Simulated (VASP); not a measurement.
# ZnPtC6N6 (Fm-3m) in VASP: single point with PBE

Aim: the single point of ZnPtC6N6 with PBE.

All numbers are computed with VASP 6.6.1; they aren't measurements. Logs are shortened: lines on timing, memory, paths and dates and some standing lists are left out, and cuts for length are marked.

## Step 1: The cell of the first run

The structure is cubic, space group Fm-3m (No. 225). Conventional cell: a = 10.522 Å, b = 10.522 Å, c = 10.522 Å, α = 90.00°, β = 90.00°, γ = 90.00°. Within 2.8 Å of Zn (site symmetry m-3m) lie 6 N at 2.10 Å. Within 2.7 Å of Pt (site symmetry m-3m) lie 6 C at 2.00 Å. Within 1.6 Å of C (site symmetry 4mm) lie 1 N at 1.16 Å. N (site symmetry 4mm) has 1 C at 1.16 Å within 1.6 Å.

## Step 2: Single point, PBE

INCAR reads:

```
SYSTEM = ZnPtC6N6
  ALGO = Normal
  EDIFF = 1E-6
  ENCUT = 520
  GGA = PE
  ISIF = 2
  ISMEAR = -1
  LASPH = .TRUE.
  LCHARG = .TRUE.
  LELF = .TRUE.
  LREAL = .FALSE.
  LVHAR = .TRUE.
  LWAVE = .FALSE.
  NBANDS = 51
  NELM = 100
  PREC = Accurate
  SIGMA = 0.05
```

KPOINTS reads:

```
k-points
0
G
  6 6 6
  0 0 0
```

POSCAR reads:

```
ZnPtC6N6
1.0
    0.0000000000      5.2610000000      5.2610000000
    5.2610000000      0.0000000000      5.2610000000
    5.2610000000      5.2610000000      0.0000000000
Zn Pt C N
1 1 6 6
Direct
    0.5000000000      0.5000000000      0.5000000000
    0.0000000000      0.0000000000      0.0000000000
    0.1902377818      0.1902377818      0.8097622182
    0.8097622182      0.8097622182      0.1902377818
    0.8097622182      0.1902377818      0.1902377818
    0.1902377818      0.8097622182      0.8097622182
    0.1902377818      0.8097622182      0.1902377818
    0.8097622182      0.1902377818      0.8097622182
    0.3000993168      0.3000993168      0.6999006832
    0.6999006832      0.6999006832      0.3000993168
    0.6999006832      0.3000993168      0.3000993168
    0.3000993168      0.6999006832      0.6999006832
    0.3000993168      0.6999006832      0.3000993168
    0.6999006832      0.3000993168      0.6999006832
```

Potentials or basis: VASP PAW PBE potentials, release 64 (Zn, Pt, C, N).

Run with:

```
$ cat potpaw_PBE.64/Zn/POTCAR potpaw_PBE.64/Pt/POTCAR potpaw_PBE.64/C/POTCAR potpaw_PBE.64/N/POTCAR > POTCAR
$ mpirun -np 1 vasp_std > vasp.out
```

OUTCAR:

```text
SYSTEM = ZnPtC6N6
   EDIFF = 1E-6
   ENCUT = 520
   GGA = PE
   ISIF = 2
   ISMEAR = -1
   LASPH = .TRUE.
   LREAL = .FALSE.
   NELM = 100
   PREC = Accurate

 ion  position               nearest neighbor table
   1  0.500  0.500  0.500-   9 2.10  10 2.10  11 2.10  12 2.10  13 2.10  14 2.10
   2  0.000  0.000  0.000-   3 2.00   4 2.00   5 2.00   6 2.00   7 2.00   8 2.00
   3  0.190  0.190  0.810-   9 1.16   2 2.00
   4  0.810  0.810  0.190-  10 1.16   2 2.00
   5  0.810  0.190  0.190-  11 1.16   2 2.00
   6  0.190  0.810  0.810-  12 1.16   2 2.00
   7  0.190  0.810  0.190-  13 1.16   2 2.00
   8  0.810  0.190  0.810-  14 1.16   2 2.00
   9  0.300  0.300  0.700-   3 1.16   1 2.10
  10  0.700  0.700  0.300-   4 1.16   1 2.10
  11  0.700  0.300  0.300-   5 1.16   1 2.10
  12  0.300  0.700  0.700-   6 1.16   1 2.10
  13  0.300  0.700  0.300-   7 1.16   1 2.10
  14  0.700  0.300  0.700-   8 1.16   1 2.10

  LATTYP: Found a face centered cubic cell.
 ALAT       =    10.5220000000

  Lattice vectors:

 A1 = (   0.0000000000,   5.2610000000,   5.2610000000)
 A2 = (   5.2610000000,   0.0000000000,   5.2610000000)
 A3 = (   5.2610000000,   5.2610000000,   0.0000000000)

Analysis of symmetry for initial positions (statically):
=====================================================================
 Subroutine PRICEL returns:
 Original cell was already a primitive cell.

 Routine SETGRP: Setting up the symmetry group for a
 face centered cubic supercell.

 Subroutine GETGRP returns: Found 48 space group operations
 (whereof 48 operations were pure point group operations)
 out of a pool of 48 trial point group operations.

The static configuration has the point symmetry O_h .

Analysis of symmetry for dynamics (positions and initial velocities):
=====================================================================
 Subroutine PRICEL returns:
 Original cell was already a primitive cell.

 Routine SETGRP: Setting up the symmetry group for a
 face centered cubic supercell.

 Subroutine GETGRP returns: Found 48 space group operations
 (whereof 48 operations were pure point group operations)
 out of a pool of 48 trial point group operations.

The dynamic configuration has the point symmetry O_h .

 Subroutine INISYM returns: Found 48 space group operations
 (whereof 48 operations are pure point group operations),
 and found     1 'primitive' translations

----------------------------------------------------------------------------------------

                                     Primitive cell

  volume of cell :     291.2292

  direct lattice vectors                    reciprocal lattice vectors
     0.000000000  5.261000000  5.261000000    -0.095038966  0.095038966  0.095038966
     5.261000000  0.000000000  5.261000000     0.095038966 -0.095038966  0.095038966
     5.261000000  5.261000000  0.000000000     0.095038966  0.095038966 -0.095038966

  length of vectors
     7.440177552  7.440177552  7.440177552     0.164612318  0.164612318  0.164612318

  position of ions in fractional coordinates (direct lattice)
     0.500000000  0.500000000  0.500000000
     0.000000000  0.000000000  0.000000000
     0.190237782  0.190237782  0.809762218
     0.809762218  0.809762218  0.190237782
     0.809762218  0.190237782  0.190237782
     0.190237782  0.809762218  0.809762218
     0.190237782  0.809762218  0.190237782
     0.809762218  0.190237782  0.809762218
     0.300099317  0.300099317  0.699900683
     0.699900683  0.699900683  0.300099317
     0.699900683  0.300099317  0.300099317
     0.300099317  0.699900683  0.699900683
     0.300099317  0.699900683  0.300099317
     0.699900683  0.300099317  0.699900683

  ion indices of the primitive-cell ions
   primitive index   ion index
                 1           1
                 2           2
                 3           3
                 4           4
                 5           5
                 6           6
                 7           7
                 8           8
                 9           9
                10          10
                11          11
                12          12
                13          13
                14          14

----------------------------------------------------------------------------------------

 KPOINTS: k-points

Automatic generation of k-mesh.
 Grid dimensions read from file:
 generate k-points for:    6    6    6

 Generating k-lattice:

  Cartesian coordinates                     Fractional coordinates (reciprocal lattice)
    -0.015839828  0.015839828  0.015839828     0.166666667  0.000000000  0.000000000
     0.015839828 -0.015839828  0.015839828     0.000000000  0.166666667  0.000000000
     0.015839828  0.015839828 -0.015839828     0.000000000  0.000000000  0.166666667

  Length of vectors
     0.027435386  0.027435386  0.027435386

  Shift w.r.t. Gamma in fractional coordinates (k-lattice)
     0.000000000  0.000000000  0.000000000

 Subroutine IBZKPT returns following result:
 ===========================================

 Found     16 irreducible k-points:

 Following reciprocal coordinates:
            Coordinates               Weight
  0.000000  0.000000  0.000000      1.000000
  0.166667  0.000000  0.000000      8.000000
  0.333333  0.000000  0.000000      8.000000
  0.500000  0.000000  0.000000      4.000000
  0.166667  0.166667  0.000000      6.000000
  0.333333  0.166667  0.000000     24.000000
[... 8 lines left out ...]
 -0.333333  0.333333  0.166667     24.000000
 -0.333333  0.500000  0.166667     12.000000
   k-points           NKPTS =     16   k-points in BZ     NKDIM =     16   number of bands    NBANDS=     51
   number of dos      NEDOS =    301   number of ions     NIONS =     14
   total plane-waves  NPLWV = 175616
   dimension x,y,z NGX =    56 NGY =   56 NGZ =   56
   dimension x,y,z NGXF=   112 NGYF=  112 NGZF=  112
   ions per type =               1   1   6   6
   NGX,Y,Z   is equivalent  to a cutoff of  12.51, 12.51, 12.51 a.u.
   NGXF,Y,Z  is equivalent  to a cutoff of  25.03, 25.03, 25.03 a.u.
 SYSTEM =  ZnPtC6N6
   PREC   = accura    normal or accurate (medium, high low for compatibility)
   ISTART =      0    job   : 0-new  1-cont  2-samecut
   ICHARG =      2    charge: 1-file 2-atom 10-const
   ISPIN  =      1    spin polarized calculation?
   LNONCOLLINEAR =      F non collinear calculations
   LSORBIT =      F    spin-orbit coupling
   LASPH  =      T    aspherical Exc in radial PAW
   ENCUT  =  520.0 eV  38.22 Ry    6.18 a.u.  13.83 13.83 13.83*2*pi/ulx,y,z
   NELM   =    100;   NELMIN=  2; NELMDL= -5     # of ELM steps
   EDIFF  = 0.1E-05   stopping-criterion for ELM
   LREAL  =      F    real-space projection
   EDIFFG = 0.1E-04   stopping-criterion for IOM
   NSW    =      0    number of steps for IOM
   IBRION =     -1    ionic relax: 0-MD 1-quasi-New 2-CG
   NFREE  =      0    steps in history (QN), initial steepest desc. (CG)
   ISIF   =      2    stress and relaxation
   ISYM   =      2    0-nonsym 1-usesym 2-fastsym
   POTIM  = 0.5000    time-step for ionic-motion
   TEBEG  =    0.0;   TEEND  =   0.0 temperature during run
   PSTRESS=    0.0 pullay stress
   NELECT =      76.0000    total number of electrons
   NUPDOWN=      -1.0000    fix difference up-down
   EMIN   =  10.00;   EMAX   =-10.00  energy-range for DOS
   EFERMI =   0.00;   METHOD = LEGACY
   ISMEAR =    -1;   SIGMA  =   0.05  broadening in eV -4-tet -1-fermi 0-gaus
   EFERMI_NEDOS =   21; number of points for ismear=-14 and -15
   IALGO  =     38    algorithm
   IMIX   =      4    mixing-type and parameters
     AMIX     =   0.40;   BMIX     =  1.00
     AMIX_MAG =   1.60;   BMIX_MAG =  1.00
  volume/ion in A,a.u.               =      20.80       140.38
  Fermi-wavevector in a.u.,A,eV,Ry     =   1.046167  1.976969 14.891109  1.094466
  Thomas-Fermi vector in A             =   2.180994
   LORBIT       =      0    0 simple, 1 ext, 2 COOP (PROOUT), +10 PAW based schemes
   GGA     = PE    functional components
   LHFCALC =     F    Hartree Fock is set to
   AEXX    =    0.0000 exact exchange contribution
   IVDW    =     0    specifies the selected vdW correction
   LEPSILON=     F    determine dielectric tensor
   LRPA    =     F    only Hartree local field effects (RPA)
 non-spin polarized calculation
  energy-cutoff  :      520.00
  volume of cell :      291.23
 maximum number of plane-waves:      7880
   NGX = 27   NGY = 27   NGZ = 27

 number of electron      76.0000001 magnetization

 Free energy of the ion-electron system (eV)
  ---------------------------------------------------
  ext. energy  EPLUGINS =         0.00000000
  ---------------------------------------------------
  free energy    TOTEN  =      -108.14667421 eV

  energy without entropy =     -108.14667421  energy(sigma->0) =     -108.14667421

 E-fermi :  -2.1768     XC(G=0):  -6.7983

 val. band max:       -3.3070585692   @ k =   0.5000   0.0000   0.0000
 cond. band min:       1.6777306953   @ k =   0.5000   0.5000   0.0000
 fundamental gap:      4.9847892645
 Fermi energy:        -2.1767846027

 k-point     1 :       0.0000    0.0000    0.0000
  band No.  band energies     occupation
      1     -19.1865      2.00000
      2     -18.9595      2.00000
      3     -18.9595      2.00000
      4     -18.9595      2.00000
      5     -18.9017      2.00000
      6     -18.9017      2.00000
[... 42 lines left out ...]
     49       3.6930      0.00000
     50       3.6930      0.00000

 k-point     2 :       0.1667    0.0000    0.0000
  band No.  band energies     occupation
      1     -19.1725      2.00000
      2     -18.9754      2.00000
      3     -18.9568      2.00000
      4     -18.9568      2.00000
      5     -18.9045      2.00000
      6     -18.9045      2.00000
[... 42 lines left out ...]
     49       3.6923      0.00000
     50       3.7716      0.00000

 k-point     3 :       0.3333    0.0000    0.0000
  band No.  band energies     occupation
      1     -19.1336      2.00000
      2     -19.0176      2.00000
      3     -18.9502      2.00000
      4     -18.9502      2.00000
      5     -18.9115      2.00000
      6     -18.9115      2.00000
[... 42 lines left out ...]
     49       3.9624      0.00000
     50       4.0556      0.00000

 k-point     4 :       0.5000    0.0000    0.0000
  band No.  band energies     occupation
      1     -19.0903      2.00000
      2     -19.0624      2.00000
      3     -18.9455      2.00000
      4     -18.9455      2.00000
      5     -18.9160      2.00000
      6     -18.9160      2.00000
[... 572 lines left out ...]
     49       3.8904      0.00000
     50       4.4226      0.00000

 k-point    15 :      -0.3333    0.3333    0.1667
  band No.  band energies     occupation
      1     -19.0831      2.00000
      2     -19.0451      2.00000
      3     -18.9577      2.00000
      4     -18.9557      2.00000
      5     -18.9245      2.00000
      6     -18.9115      2.00000
[... 42 lines left out ...]
     49       3.9051      0.00000
     50       4.3029      0.00000

 k-point    16 :      -0.3333    0.5000    0.1667
  band No.  band energies     occupation
      1     -19.0877      2.00000
      2     -19.0264      2.00000
      3     -18.9620      2.00000
      4     -18.9613      2.00000
      5     -18.9344      2.00000
      6     -18.9066      2.00000
[... 42 lines left out ...]
     49       3.8916      0.00000
     50       4.1833      0.00000
 [bands above 50 left out]

------------------------ aborting loop because EDIFF is reached ----------------------------------------

  FORCE on cell =-STRESS in cart. coord.  units (eV):
  Direction    XX          YY          ZZ          XY          YZ          ZX
  --------------------------------------------------------------------------------------
  -------------------------------------------------------------------------------------
  Total        4.7182362      4.7182362      4.7182362      0.0000000     -0.0000000      0.0000000
  in kB       25.9570517     25.9570517     25.9570517      0.0000000     -0.0000000      0.0000000
  external PRESSURE =      25.9570517 kB  Pullay stress =       0.0000000 kB

 VOLUME and BASIS-vectors are now :
 -----------------------------------------------------------------------------
  energy-cutoff  :      520.00
  volume of cell :      291.23
      direct lattice vectors                 reciprocal lattice vectors
     0.000000000  5.261000000  5.261000000    -0.095038966  0.095038966  0.095038966
     5.261000000  0.000000000  5.261000000     0.095038966 -0.095038966  0.095038966
     5.261000000  5.261000000  0.000000000     0.095038966  0.095038966 -0.095038966

 POSITION                                       TOTAL-FORCE (eV/Angst)
 -----------------------------------------------------------------------------------
      5.26100      5.26100      5.26100        -0.000000      0.000000      0.000000
      0.00000      0.00000      0.00000        -0.000000      0.000000     -0.000000
      5.26100      5.26100      2.00168        -0.000000      0.000000     -0.491330
      5.26100      5.26100      8.52032        -0.000000      0.000000      0.491330
      2.00168      5.26100      5.26100        -0.491330      0.000000      0.000000
      8.52032      5.26100      5.26100         0.491330      0.000000      0.000000
      5.26100      2.00168      5.26100        -0.000000     -0.491330      0.000000
      5.26100      8.52032      5.26100        -0.000000      0.491330      0.000000
      5.26100      5.26100      3.15765        -0.000000      0.000000      0.439197
      5.26100      5.26100      7.36435        -0.000000      0.000000     -0.439197
      3.15765      5.26100      5.26100         0.439197      0.000000      0.000000
      7.36435      5.26100      5.26100        -0.439197      0.000000      0.000000
      5.26100      3.15765      5.26100        -0.000000      0.439197      0.000000
      5.26100      7.36435      5.26100        -0.000000     -0.439197      0.000000
 -----------------------------------------------------------------------------------
    total drift:                               -0.000000     -0.000000      0.000000

  FREE ENERGIE OF THE ION-ELECTRON SYSTEM (eV)
  ---------------------------------------------------
  free  energy   TOTEN  =      -108.1466742110 eV

  energy  without entropy=     -108.1466742109  energy(sigma->0) =     -108.14667421
```

Wall time 3.4 min (1 thread of Intel Xeon 6975P-C (Granite Rapids), shared host); peak memory 0.57 GiB.

What came out:

```
Free energy            : -108.1467 eV
Pressure               : 2.6 GPa
Largest force          : 0.491 eV/Å
Band gap on the k mesh : 4.98 eV (least direct gap 5.14 eV)
```

Forces in eV/Å, atoms in the order of the input:
```
Zn   0.000  0.000  0.000
Pt   0.000  0.000  0.000
C    0.000  0.000 -0.491
C    0.000  0.000  0.491
C   -0.491  0.000  0.000
C    0.491  0.000  0.000
C    0.000 -0.491  0.000
C    0.000  0.491  0.000
N    0.000  0.000  0.439
N    0.000  0.000 -0.439
N    0.439  0.000  0.000
N   -0.439  0.000  0.000
N    0.000  0.439  0.000
N    0.000 -0.439  0.000
```

Levels at points of the mesh, in eV from the valence-band top:
```csv
k point,band 34,band 35,band 36,band 37,band 38,band 39,band 40,band 41,band 42,band 43
"(0.00, 0.00, 0.00)",-1.01,-1.01,-1.01,-0.44,-0.44,5.29,5.29,6.15,6.15,6.15
"(0.50, 0.00, 0.00)",-0.85,-0.84,-0.84,0.00,0.00,5.16,5.16,5.87,6.20,6.20
"(0.50, 0.50, 0.00)",-0.98,-0.60,-0.60,-0.44,-0.30,4.98,5.34,6.02,6.38,6.41
```

Caveat: spin-orbit coupling is left out, which moves the levels of the heavy elements. A k mesh can miss the band edges.
